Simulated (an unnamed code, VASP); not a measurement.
One calculation of InP, two programs

```xyz
4
Lattice="4.0412 0.0000 0.0000 0.0000 5.7152 0.0000 0.0000 0.0000 4.2172" Properties=species:S:1:pos:R:3 pbc="T T T"
In    0.0000    0.0000    0.0000
In    2.0206    2.8576    2.1086
P     0.0000    1.4288    2.1086
P     2.0206    4.2864    0.0000
```

Alike in both runs: task single point; functional LDA; k mesh 4 × 4 × 4; occupations gaussian, width 0.1 eV; no spin polarisation.

|  | VASP | unnamed code |
| --- | --- | --- |
| version | VASP 6.6.1 | unnamed code |
| potentials or method | VASP PAW LDA potentials, release 64 (In_d, P) | scalar-relativistic, plane waves, PAW |
| plane-wave cutoff (eV) | 500 | 420 |
| valence electrons in the cell | 36 | 36 |

VASP gave:

```
gap on the k mesh at the Fermi level (eV)                     : 0.61
least direct gap on the mesh (eV)                             : 0.61
pressure (GPa)                                                : 1.4
traceless stress, the component that is largest in VASP (GPa) : -3.36
rms of the force components (eV/Å)                            : 0.221
```

Question: What did the unnamed code give for the same quantities?

Answer: gap on the k mesh at the Fermi level (eV): 0.59; least direct gap on the mesh (eV): 0.59; pressure (GPa): 1.4; traceless stress, the component that is largest in VASP (GPa): -3.36; rms of the force components (eV/Å): 0.221.

LDA's correlation is that of Perdew and Zunger in VASP and of Perdew and Wang (1992) in the unnamed code. Atom by atom the forces differ by 0.001 eV/Å (rms over components).

Cost of the runs:

|  | VASP | unnamed code |
| --- | --- | --- |
| wall time | not given | 2 s |
| run on | 1 core | 4 threads |
| processor | Intel Xeon 8259CL | Intel Xeon Platinum 8259CL (Skylake/Cascade Lake) |
| launch command | `mpirun -np 1 vasp_std > vasp.out` | `dft run input.yaml --threads 4 --pin off --max-ram 8192MiB --backend cpu --events-out ev --progress --plain --runs-dir out` |

Each time is that of a single run on a shared host, so it is rough. A run may also have computed things that aren't shown. The unnamed code was a development build.
